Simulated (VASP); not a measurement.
# BN (P1) in VASP: further runs

Runs on BN. Level: PBEsol. Tasks: single point.

All numbers are computed with VASP 6.6.1; they aren't measurements. Logs are shortened: lines on timing, memory, paths and dates and some standing lists are left out, and cuts for length are marked.

### Step 1. The cell of the first run

The typed cell holds 12 atoms: a = 2.549 Å, b = 2.549 Å, c = 12.555 Å, α = 84.66°, β = 85.15°, γ = 60.00°.

### Step 2. Single point, PBEsol (the part above a cut slid along it)

Contents of INCAR:

```
PREC = Accurate ; ENCUT = 600
EDIFF = 1E-6 ; ISMEAR = 0
SIGMA = 0.05 ; LREAL = F
LASPH = T ; NELM = 120
ALGO = Normal ; ISIF = 2
LWAVE = F ; LCHARG = F
GGA = PS ; NBANDS = 36
GGA_COMPAT = F
```

Contents of KPOINTS:

```
Automatic mesh
0
Gamma
  10 10 2
```

Contents of POSCAR:

```
BN
1.0
    1.8026024952     -1.8026024952      0.0000000000
    1.8026024952      0.0000000000     -1.8026024952
    8.2619281029      6.7597593569      6.6095424823
B N
6 6
Direct
    0.2760500000      0.2569555556      0.2291333333
    0.6510500000      0.6458444444      0.0624666667
   -0.0989500000     -0.1319333333      0.3958000000
    0.1510500000      0.0902888889      0.7291333333
    0.5260500000      0.4791777778      0.5624666667
   -0.2239500000      0.7014000000      0.8958000000
    0.5573000000      0.5208444444      0.4374666667
    0.9323000000      0.9097333333      0.2708000000
    0.1823000000      0.1319555556      0.6041333333
    0.4323000000      0.3541777778      0.9374666667
   -0.1927000000     -0.2569333333      0.7708000000
    0.3073000000      0.2986222222      0.1041333333
```

Potentials or basis: VASP PAW PBE potentials, release 64 (B, N).

Started as:

```
$ cat potpaw_PBE.64/B/POTCAR potpaw_PBE.64/N/POTCAR > POTCAR
$ mpirun -np 1 vasp_std > vasp.out
```

OUTCAR:

```text
PREC = Accurate
   ENCUT = 600
   EDIFF = 1E-6
   ISMEAR = 0
   LREAL = F
   LASPH = T
   NELM = 120
   ISIF = 2
   GGA = PS

 ion  position               nearest neighbor table
   1  0.276  0.257  0.229-  12 1.56   8 1.56   8 1.56   8 1.56
   2  0.651  0.646  0.062-  12 1.56  12 1.56  12 1.56   6 2.09
   3  0.901  0.868  0.396-   8 1.56   7 1.56   7 1.56   7 1.56
   4  0.151  0.090  0.729-   9 1.56  11 1.56  11 1.56  11 1.56
   5  0.526  0.479  0.562-   9 1.56   9 1.56   9 1.56   7 1.56
   6  0.776  0.701  0.896-  11 1.56  10 1.56  10 1.56  10 1.56   2 2.09
   7  0.557  0.521  0.437-   5 1.56   3 1.56   3 1.56   3 1.56
   8  0.932  0.910  0.271-   3 1.56   1 1.56   1 1.56   1 1.56
   9  0.182  0.132  0.604-   5 1.56   5 1.56   5 1.56   4 1.56
  10  0.432  0.354  0.937-   6 1.56   6 1.56   6 1.56
  11  0.807  0.743  0.771-   6 1.56   4 1.56   4 1.56   4 1.56
  12  0.307  0.299  0.104-   2 1.56   2 1.56   2 1.56   1 1.56

  LATTYP: Found a triclinic cell.
 ALAT       =     4.4154563223
 B/A-ratio  =     0.5773502692
 C/A-ratio  =     3.2620857903
 COS(alpha) =     0.0073745029
 COS(beta)  =     0.2554602751
 COS(gamma) =     0.8660254038

  Lattice vectors:

 A1 = (   1.8026024952,   1.8026024952,  -3.6052049904)
 A2 = (   1.8026024952,   0.0000000000,  -1.8026024952)
 A3 = ( -10.0645305981,  -1.3519518713, -10.2147474727)

Analysis of symmetry for initial positions (statically):
=====================================================================
 Subroutine PRICEL returns:
 Original cell was already a primitive cell.

 Routine SETGRP: Setting up the symmetry group for a
 triclinic supercell.

 Subroutine GETGRP returns: Found  1 space group operations
 (whereof  1 operations were pure point group operations)
 out of a pool of  2 trial point group operations.

The static configuration has the point symmetry C_1 .

Analysis of symmetry for dynamics (positions and initial velocities):
=====================================================================
 Subroutine PRICEL returns:
 Original cell was already a primitive cell.

 Routine SETGRP: Setting up the symmetry group for a
 triclinic supercell.

 Subroutine GETGRP returns: Found  1 space group operations
 (whereof  1 operations were pure point group operations)
 out of a pool of  2 trial point group operations.

The dynamic configuration has the point symmetry C_1 .

[... 126 lines left out ...]
   POTIM  = 0.5000    time-step for ionic-motion
   TEBEG  =    0.0;   TEEND  =   0.0 temperature during run
   PSTRESS=    0.0 pullay stress
   NELECT =      48.0000    total number of electrons
   NUPDOWN=      -1.0000    fix difference up-down
   EMIN   =  10.00;   EMAX   =-10.00  energy-range for DOS
   EFERMI =   0.00;   METHOD = LEGACY
   ISMEAR =     0;   SIGMA  =   0.05  broadening in eV -4-tet -1-fermi 0-gaus
   EFERMI_NEDOS =   21; number of points for ismear=-14 and -15
   IALGO  =     38    algorithm
   IMIX   =      4    mixing-type and parameters
     AMIX     =   0.40;   BMIX     =  1.00
     AMIX_MAG =   1.60;   BMIX_MAG =  1.00
  volume/ion in A,a.u.               =       5.86        39.53
  Fermi-wavevector in a.u.,A,eV,Ry     =   1.441656  2.724334 28.277953  2.078371
  Thomas-Fermi vector in A             =   2.560263
   LORBIT       =      0    0 simple, 1 ext, 2 COOP (PROOUT), +10 PAW based schemes
   GGA     = PS    functional components
   LHFCALC =     F    Hartree Fock is set to
   AEXX    =    0.0000 exact exchange contribution
   IVDW    =     0    specifies the selected vdW correction
   LEPSILON=     F    determine dielectric tensor
   LRPA    =     F    only Hartree local field effects (RPA)
 non-spin polarized calculation
 Gauss-broadening in eV      SIGMA  =   0.05
  energy-cutoff  :      600.00
  volume of cell :       70.29
 maximum number of plane-waves:      2365
   NGX = 11   NGY = 11   NGZ = 49

 number of electron      48.0000001 magnetization

 Free energy of the ion-electron system (eV)
  ---------------------------------------------------
  ext. energy  EPLUGINS =         0.00000000
  ---------------------------------------------------
  free energy    TOTEN  =      -106.27256848 eV

  energy without entropy =     -106.27256848  energy(sigma->0) =     -106.27256848

 E-fermi :   8.4610     XC(G=0): -13.0775

 val. band max:        8.2230125596   @ k =   0.0000   0.1000  -0.0000
 cond. band min:       9.9110585052   @ k =   0.0000   0.5000   0.0000
 fundamental gap:      1.6880459456
 Fermi energy:         8.4610388238

 k-point     1 :       0.0000    0.0000    0.0000
  band No.  band energies     occupation
      1     -13.0458      2.00000
      2     -12.2433      2.00000
      3     -11.9732      2.00000
      4     -10.3308      2.00000
      5     -10.1078      2.00000
      6      -8.3905      2.00000
[... 925 lines left out ...]
     35      20.1947      0.00000
     36      20.2961      0.00000

 [... further k-points ...]

------------------------ aborting loop because EDIFF is reached ----------------------------------------

  FORCE on cell =-STRESS in cart. coord.  units (eV):
  Direction    XX          YY          ZZ          XY          YZ          ZX
  --------------------------------------------------------------------------------------
  -------------------------------------------------------------------------------------
  Total       -3.1375444      6.6372378      2.6183994      4.2062806      6.4567302      3.2827872
  in kB      -71.5186498    151.2922953     59.6850164     95.8799214    147.1777215     74.8293835
  external PRESSURE =      46.4862206 kB  Pullay stress =       0.0000000 kB

 VOLUME and BASIS-vectors are now :
 -----------------------------------------------------------------------------
  energy-cutoff  :      600.00
  volume of cell :       70.29
      direct lattice vectors                 reciprocal lattice vectors
     1.802602495 -1.802602495  0.000000000     0.173360461 -0.381393015  0.173360461
     1.802602495  0.000000000 -1.802602495     0.169508007  0.169508007 -0.385245469
     8.261928103  6.759759357  6.609542482     0.046229456  0.046229456  0.046229456

 POSITION                                       TOTAL-FORCE (eV/Angst)
 -----------------------------------------------------------------------------------
      2.85388      1.05128      1.05128         0.232610      0.588156      0.412600
      2.85388     -0.75132     -0.75132        -0.225159      1.512996      1.144360
      6.45909      1.05128      1.05128         0.105415      0.125897      0.119846
      6.45909      4.65648      4.65648         0.102910      0.120417      0.118268
      6.45909      2.85388      2.85388         0.114124      0.117996      0.116867
     10.06429      4.65648      4.65648         0.046992     -0.372602     -0.103809
      5.55778      1.95258      1.95258        -0.118990     -0.114983     -0.117509
      5.55778      0.14998      0.14998        -0.141342     -0.098333     -0.108222
      5.55778      3.75518      3.75518        -0.109455     -0.130126     -0.125231
      9.16299      5.55778      5.55778        -0.776570     -3.460038     -2.593863
      9.16299      3.75518      3.75518        -0.180428     -0.389595     -0.347167
      1.95258      0.14998      0.14998         0.949892      2.100214      1.483860
 -----------------------------------------------------------------------------------
    total drift:                                0.000208     -0.000453      0.000075

  FREE ENERGIE OF THE ION-ELECTRON SYSTEM (eV)
  ---------------------------------------------------
  free  energy   TOTEN  =      -106.2725684824 eV

  energy  without entropy=     -106.2725684824  energy(sigma->0) =     -106.27256848
```

OSZICAR:

```text
N       E                     dE             d eps       ncg     rms          rms(c)
DAV:   1     0.203880265754E+03    0.20388E+03   -0.27810E+04  7488   0.147E+03
DAV:   2    -0.996765796609E+02   -0.30356E+03   -0.28713E+03  9588   0.341E+02
DAV:   3    -0.112208528806E+03   -0.12532E+02   -0.12438E+02  9868   0.677E+01
DAV:   4    -0.112332082161E+03   -0.12355E+00   -0.12329E+00  9872   0.676E+00
DAV:   5    -0.112334126922E+03   -0.20448E-02   -0.20429E-02  9868   0.768E-01    0.164E+01
DAV:   6    -0.106846309469E+03    0.54878E+01   -0.13782E+01  9340   0.190E+01    0.767E+00
DAV:   7    -0.106395862334E+03    0.45045E+00   -0.96424E-01 10208   0.607E+00    0.461E+00
DAV:   8    -0.106278943422E+03    0.11692E+00   -0.26952E-01  9872   0.299E+00    0.573E-01
DAV:   9    -0.106272677405E+03    0.62660E-02   -0.34728E-02  9272   0.118E+00    0.293E-01
DAV:  10    -0.106272564034E+03    0.11337E-03   -0.29847E-03 10344   0.329E-01    0.179E-01
DAV:  11    -0.106272580278E+03   -0.16245E-04   -0.83204E-04  9344   0.165E-01    0.435E-02
DAV:  12    -0.106272567231E+03    0.13047E-04   -0.86266E-05  9816   0.590E-02    0.168E-02
DAV:  13    -0.106272567940E+03   -0.70859E-06   -0.12325E-05 10040   0.241E-02    0.744E-03
DAV:  14    -0.106272568482E+03   -0.54239E-06   -0.18992E-06  6752   0.993E-03
   1 F= -.10627257E+03 E0= -.10627257E+03  d E =-.465898E-13
```

Run time: 4.9 min. Hardware: 1 thread of Oxide Virtual Turin-like, shared host; peak memory 0.31 GiB.

What came out:

```yaml
Free_energy: -106.2726 eV
Pressure: 4.6 GPa
Largest_force: 4.394 eV/Å
Band_gap_on_the_k_mesh: 1.69 eV (least direct gap 2.30 eV)
```

Forces on the atoms (eV/Å):
```
B    0.233  0.588  0.413
B   -0.225  1.513  1.144
B    0.105  0.126  0.120
B    0.103  0.120  0.118
B    0.114  0.118  0.117
B    0.047 -0.373 -0.104
N   -0.119 -0.115 -0.118
N   -0.141 -0.098 -0.108
N   -0.109 -0.130 -0.125
N   -0.777 -3.460 -2.594
N   -0.180 -0.390 -0.347
N    0.950  2.100  1.484
```

Stress tensor (GPa, compression positive):
```
-7.15  9.59  7.48
 9.59 15.13 14.72
 7.48 14.72  5.97
```

Caveat: the cell differs from its parent crystal (the part above a cut slid along it); the stress differs along the axes, from -7 to 15 GPa; the PAW data sets were made with another functional, which shifts forces and pressure a little. A k mesh can miss the band edges.

### Step 3. Single point, PBEsol (the part above a cut slid along it)

Contents of INCAR:

```
ALGO = Normal
EDIFF = 1E-6
ENCUT = 600
GGA = PS
GGA_COMPAT = False
ISIF = 2
ISMEAR = 0
LASPH = True
LCHARG = False
LREAL = False
LWAVE = False
NBANDS = 36
NELM = 120
PREC = Accurate
SIGMA = 0.05
```

Contents of KPOINTS:

```
k-points
0
Gamma
  10 10 2
```

Contents of POSCAR:

```
BN
1.0
    1.8026024952     -1.8026024952      0.0000000000
    1.8026024952      0.0000000000     -1.8026024952
    7.8112774791      7.0601931061      6.7597593569
B N
6 6
Direct
    0.3142388889      0.2760500000      0.2291333333
    0.6614611111      0.6510500000      0.0624666667
   -0.0329833333     -0.0989500000      0.3958000000
    0.2725722222      0.1510500000      0.7291333333
    0.6197944444      0.5260500000      0.5624666667
   -0.0746500000      0.7760500000      0.8958000000
    0.6302111111      0.5573000000      0.4374666667
    0.9774333333      0.9323000000      0.2708000000
    0.2829888889      0.1823000000      0.6041333333
    0.5885444444      0.4323000000      0.9374666667
   -0.0642333333     -0.1927000000      0.7708000000
    0.3246555556      0.3073000000      0.1041333333
```

Potentials or basis: VASP PAW PBE potentials, release 64 (B, N).

Started as:

```
$ cat potpaw_PBE.64/B/POTCAR potpaw_PBE.64/N/POTCAR > POTCAR
$ mpirun -np 1 vasp_std > vasp.out
```

Wall time 3.9 min (1 thread of Oxide Virtual Turin-like, shared host); peak memory 0.31 GiB.

The run converged. Its results:

```
Free energy            : -108.3649 eV
Pressure               : 1.2 GPa
Largest force          : 3.690 eV/Å
Band gap on the k mesh : 2.81 eV (least direct gap 3.98 eV)
```

Forces in eV/Å, atoms in the order of the input:
```
B   -0.068  0.316  0.262
B   -2.155  0.703  1.891
B    0.051  0.075  0.079
B    0.036  0.070  0.083
B    0.063  0.067  0.069
B    0.121 -0.379 -0.026
N   -0.069 -0.066 -0.067
N   -0.103 -0.049 -0.035
N   -0.049 -0.074 -0.084
N    2.217 -1.537 -2.518
N    0.088 -0.207 -0.315
N   -0.132  1.080  0.660
```

Stress tensor (GPa, compression positive):
```
-17.01  -2.38   1.92
 -2.38  10.69  12.56
  1.92  12.56   9.99
```

Levels at points of the mesh, in eV from the valence-band top:
| k point | band 21 | band 22 | band 23 | band 24 | band 25 | band 26 | band 27 | band 28 |
| --- | --- | --- | --- | --- | --- | --- | --- | --- |
| (0.00, 0.00, 0.00) | -0.96 | -0.65 | -0.56 | 0.00 | 6.84 | 7.92 | 8.21 | 8.55 |
| (0.50, 0.00, 0.00) | -3.57 | -3.23 | -2.71 | -1.60 | 3.45 | 5.27 | 5.45 | 7.09 |
| (0.00, 0.50, 0.00) | -3.44 | -3.33 | -2.66 | -1.17 | 2.81 | 5.00 | 5.40 | 7.56 |
| (0.50, 0.50, 0.00) | -3.41 | -3.28 | -2.68 | -2.45 | 3.99 | 4.94 | 5.71 | 6.45 |
| (0.00, 0.00, 0.50) | -0.99 | -0.68 | -0.56 | -0.41 | 6.85 | 7.99 | 8.33 | 8.55 |
| (0.50, 0.00, 0.50) | -3.41 | -3.01 | -2.66 | -1.76 | 3.86 | 4.31 | 6.28 | 6.81 |
| (0.00, 0.50, 0.50) | -3.28 | -2.96 | -2.69 | -1.27 | 3.03 | 4.29 | 6.48 | 6.56 |
| (0.50, 0.50, 0.50) | -3.41 | -3.03 | -2.76 | -2.62 | 4.27 | 4.64 | 5.61 | 6.85 |

Caveat: the cell differs from its parent crystal (the part above a cut slid along it); the stress differs along the axes, from -17 to 11 GPa; the PAW data sets were made with another functional, which shifts forces and pressure a little. A k mesh can miss the band edges.
